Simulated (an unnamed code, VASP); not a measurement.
KSr3Mg: VASP beside the unnamed code

```
CELL_PARAMETERS angstrom
7.83615 0.00000 0.00000
-3.91807 6.78630 0.00000
0.00000 0.00000 6.84388
ATOMIC_POSITIONS crystal
K 0.00000 0.00000 0.00000
Sr 0.50000 0.00000 0.50000
Sr 0.00000 0.50000 0.50000
Sr 0.50000 0.50000 0.50000
Mg 0.00000 0.00000 0.50000
```

Alike in both runs: functional PBE; k mesh 6 × 6 × 6; occupations gaussian, width 0.1 eV; no spin polarisation.

The unnamed code relaxed the structure, and its values are those at the end. VASP's run is a single point on that final structure, the one shown.

|  | VASP | unnamed code |
| --- | --- | --- |
| version | VASP 6.6.1 | unnamed code |
| potentials or method | VASP PAW PBE potentials, release 64 (K_sv, Sr_sv, Mg) | scalar-relativistic, plane waves, PAW |
| plane-wave cutoff (eV) | 520 | 420 |
| valence electrons in the cell | 41 | 49 |

```tsv
	VASP	unnamed code	unnamed code less VASP
gap on the k mesh at the Fermi level (eV)	none	none	-
pressure (GPa)	0.0	0.0	0.00
```

A gap of «none» marks a metal or a gap that the smearing closes. With one functional, cell and mesh, what is left measures potentials, basis and numerics. VASP's potentials hold 41 valence electrons a cell and the unnamed code's 49, so a difference there can come from the potentials and not from the codes.

Time and hardware:

|  | VASP | unnamed code |
| --- | --- | --- |
| wall time | not given | 73 s |
| run on | 1 core | 1 thread |
| processor | Intel Xeon Platinum 8375C (Ice Lake) | Arm Neoverse V1 |
| launch command | `mpirun -np 1 vasp_std > vasp.out` | `dft run input.yaml --threads 1 --pin off --max-ram 2560MiB --backend cpu --events-out ev --progress --plain --runs-dir out` |

Each run was timed once on a shared host, so it is rough. The unnamed code's time covers its whole relaxation, of 4 steps. The unnamed code was a development build.
